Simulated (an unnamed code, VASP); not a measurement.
## FeS2: VASP beside the unnamed code

```
Fe S
1.0
     4.36741    0.00000    0.00000
     0.00000    5.33314    0.00000
     0.00000    0.00000    3.41131
Fe S
2 4
Direct
  0.50000 0.50000 0.50000
  0.00000 0.00000 0.00000
  0.29100 0.87454 0.50000
  0.70900 0.12546 0.50000
  0.20900 0.37454 0.00000
  0.79100 0.62546 0.00000
```

Change from the starting cell: strain along c alone, the other axes held, atoms relaxed: +2.0 %.

Alike in both runs: functional PBEsol; k mesh 6 × 6 × 8; occupations gaussian, width 0.02 eV; no spin polarisation.

The unnamed code relaxed the structure, and its values are those at the end. VASP's run is a single point on that final structure, the one shown.

```csv
,VASP,unnamed code
version,VASP 6.6.1,unnamed code
potentials or method,"VASP PAW PBE potentials, release 64 (Fe, S)","scalar-relativistic, plane waves, PAW"
plane-wave cutoff (eV),600,420
valence electrons in the cell,40,56
```

```tsv
	VASP	unnamed code	unnamed code less VASP
gap on the k mesh at the Fermi level (eV)	0.92	0.94	+0.021
least direct gap on the mesh (eV)	1.25	1.27	+0.013
pressure (GPa)	-2.7	-3.3	-0.56
rms of the force components (eV/Å)	0.023	0.001	-0.0227
```

VASP's potentials were made for PBE, not for PBEsol. With one functional, cell and mesh, what is left measures potentials, basis and numerics. VASP's potentials hold 40 valence electrons a cell and the unnamed code's 56, so a difference there can come from the potentials and not from the codes. The unnamed code's warnings: stress scf threshold loose.

Cost of the runs:

|  | VASP | unnamed code |
| --- | --- | --- |
| wall time | not given | 39 s |
| run on | 1 core | 1 thread |
| processor | virtual AMD Turin | Arm Neoverse V1 |
| launch command | `mpirun -np 1 vasp_std > vasp.out` | `dft run input.yaml --threads 1 --pin off --max-ram 2560MiB --backend cpu --events-out ev --progress --plain --runs-dir out` |

Each run was timed once on a shared host, so it is rough. The unnamed code's time covers its whole relaxation, of 3 steps. The unnamed code was a development build. These times show the scale of the cost.
